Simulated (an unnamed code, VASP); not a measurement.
# One calculation of MgSe, two programs

Contents of INCAR:

```
  PREC = Accurate
  ENCUT = 600
  EDIFF = 1E-6
  ISMEAR = -1
  SIGMA = 0.01
  LREAL = False
  LASPH = True
  NELM = 120
  ALGO = Normal
  ISIF = 2
  LWAVE = False
  LCHARG = False
  GGA = PE
  NBANDS = 16
  GGA_COMPAT = False
```

The input KPOINTS:

```
regular mesh
0
Gamma
  7 7 4
```

The input POSCAR:

```
MgSe
1.0
    4.1370378691      0.0000000000      0.0000000000
   -2.0685189345      3.5827798910      0.0000000000
    0.0000000000      0.0000000000      6.8167178300
Mg Se
2 2
Direct
    0.6666666667      0.3333333333      0.4983122400
    0.3333333333      0.6666666667      0.9983122400
    0.6666666667      0.3333333333      0.8766877600
    0.3333333333      0.6666666667      0.3766877600
```

Input for the unnamed code:

```yaml
crystal:
  lattice:
    - [4.1370378691, 0.0, 0.0]
    - [-2.0685189345, 3.582779891, 0.0]
    - [0.0, 0.0, 6.81671783]
  atoms:
    - { symbol: Mg, position: [0.6666666667, 0.3333333333, 0.49831224] }
    - { symbol: Mg, position: [0.3333333333, 0.6666666667, 0.99831224] }
    - { symbol: Se, position: [0.6666666667, 0.3333333333, 0.87668776] }
    - { symbol: Se, position: [0.3333333333, 0.6666666667, 0.37668776] }
kpoints:
  mp_grid: { grid: [7, 7, 4] }
  band_path:
    path:
      - [0.0, 0.0, 0.0]
      - [0.5, 0.0, 0.0]
      - [0.3333333333, 0.3333333333, 0.0]
      - [0.0, 0.0, 0.0]
      - [0.0, 0.0, 0.5]
      - [0.5, 0.0, 0.5]
      - [0.3333333333, 0.3333333333, 0.5]
      - [0.0, 0.0, 0.5]
      - [0.5, 0.0, 0.5]
    npoints: 5
scf:
  occupations: { method: fermi_dirac, width: 0.01 }
hamiltonian:
  xc: pbe
  pseudopotentials: { kind: all_electron, lapw: { basis_error: 0.0005 } }
output:
  forces: true
  stress: true
  eigenvalues: true
```

Change from the starting cell: equal xx and yy strain of -2 %.

Alike in both runs: task single point; functional PBE; k mesh 7 × 7 × 4; occupations fermi-dirac, width 0.01 eV; no spin polarisation.

```csv
,VASP,unnamed code
version,VASP 6.6.1,unnamed code
potentials or method,"VASP PAW PBE potentials, release 64 (Mg, Se), cutoff 600 eV","all-electron LAPW, scalar-relativistic"
```

|  | VASP | unnamed code | unnamed code less VASP |
| --- | --- | --- | --- |
| gap on the k mesh at the Fermi level (eV) | 2.87 | 2.87 | +0.002 |
| pressure (GPa) | 3.3 | 3.3 | +0.03 |
| traceless stress, the component that is largest in VASP (GPa) | -1.32 | -1.32 | +0.003 |
| rms of the force components (eV/Å) | 0.084 | 0.083 | -0.0006 |

Atom by atom the forces differ by 0.001 eV/Å (rms over components). The unnamed code ran all-electron here, and VASP with PAW potentials.

Run times:

- unnamed code: 35 s of wall time on 1 thread of an Intel Xeon Platinum 8488C (Sapphire Rapids), started by `dft run input.yaml --threads 1 --pin off --max-ram 6144MiB --backend cpu --events-out ev --progress --plain --runs-dir out`.

Each run was timed once on a shared host, so it is rough. A run may also have computed things that aren't shown. The unnamed code was a development build. These times show the scale of the cost.
